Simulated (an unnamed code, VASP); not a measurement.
**Hf2N: VASP beside the unnamed code**

INCAR

```
SYSTEM = Hf2N
  PREC = Accurate
  ENCUT = 520
  EDIFF = 1E-6
  ISMEAR = 0
  SIGMA = 0.15
  LREAL = .FALSE.
  LASPH = .TRUE.
  NELM = 100
  ALGO = Normal
  ISIF = 2
  LWAVE = .FALSE.
  LCHARG = .FALSE.
  GGA = PS
  NBANDS = 34
```

The input KPOINTS:

```
Automatic mesh
0
G
  8 8 14
  0 0 0
```

POSCAR

```
Hf2N
1.0
    5.2704466980      0.0000000000      0.0000000000
    0.0000000000      5.2704466980      0.0000000000
    0.0000000000      0.0000000000      3.1274830706
Hf N
4 2
Direct
    0.2954631013      0.2954631013      0.0000000000
    0.7045368987      0.7045368987      0.0000000000
    0.7954631013      0.2045368987      0.5000000000
    0.2045368987      0.7954631013      0.5000000000
    0.0000000000      0.0000000000      0.0000000000
    0.5000000000      0.5000000000      0.5000000000
```

Input for the unnamed code:

```yaml
crystal:
  lattice:
    - [5.270446698, 0.0, 0.0]
    - [0.0, 5.270446698, 0.0]
    - [0.0, 0.0, 3.1274830706]
  atoms:
    - { symbol: Hf, position: [0.2954631013, 0.2954631013, 0.0] }
    - { symbol: Hf, position: [0.7045368987, 0.7045368987, 0.0] }
    - { symbol: Hf, position: [0.7954631013, 0.2045368987, 0.5] }
    - { symbol: Hf, position: [0.2045368987, 0.7954631013, 0.5] }
    - { symbol: "N", position: [0.0, 0.0, 0.0] }
    - { symbol: "N", position: [0.5, 0.5, 0.5] }
basis:
  ecutwfc: 520.0
kpoints:
  mp_grid: { grid: [8, 8, 14] }
hamiltonian:
  xc: pbesol
  pseudopotentials: { kind: paw, paw: { folder: soft_1 } }
scf:
  occupations: { method: gaussian, width: 0.15 }
output:
  forces: true
  stress: true
  eigenvalues: true
```

Alike in both runs: task single point; functional PBEsol; k mesh 8 × 8 × 14; occupations gaussian, width 0.15 eV; no spin polarisation.

|  | VASP | unnamed code |
| --- | --- | --- |
| version | VASP 6.6.1 | unnamed code |
| potentials or method | VASP PAW PBE potentials, release 64 (Hf_pv, N) | scalar-relativistic, plane waves, PAW |
| plane-wave cutoff (eV) | 520 | 520 |
| valence electrons in the cell | 50 | 114 |

```csv
,VASP,unnamed code,unnamed code less VASP
gap on the k mesh at the Fermi level (eV),none,none,-
pressure (GPa),8.5,9.5,+0.94
"traceless stress, the component that is largest in VASP (GPa)",6.06,6.18,+0.119
rms of the force components (eV/Å),0.041,0.044,+0.0025
```

VASP's potentials were made for PBE, not for PBEsol, and the unnamed code warns of the same on its side. Atom by atom the forces differ by 0.003 eV/Å (rms over components). A gap of «none» marks a metal or a gap that the smearing closes. VASP's potentials hold 50 valence electrons a cell and the unnamed code's 114, so a difference there can come from the potentials and not from the codes.

Neither program's run includes spin-orbit coupling.

Run times:

|  | VASP | unnamed code |
| --- | --- | --- |
| wall time | not given | 14 s |
| run on | 1 core | 4 threads |
| processor | Intel Xeon Platinum 8259CL (Skylake/Cascade Lake) | Arm Neoverse V2 |
| launch command | `mpirun -np 1 vasp_std > vasp.out` | `dft run input.yaml --threads 4 --pin off --max-ram 8192MiB --backend cpu --events-out ev --progress --plain --runs-dir out` |

Each time is that of a single run on a host shared with other jobs, which can slow it. A time includes anything else that the run computed. The unnamed code was a development build. These times show the scale of the cost.
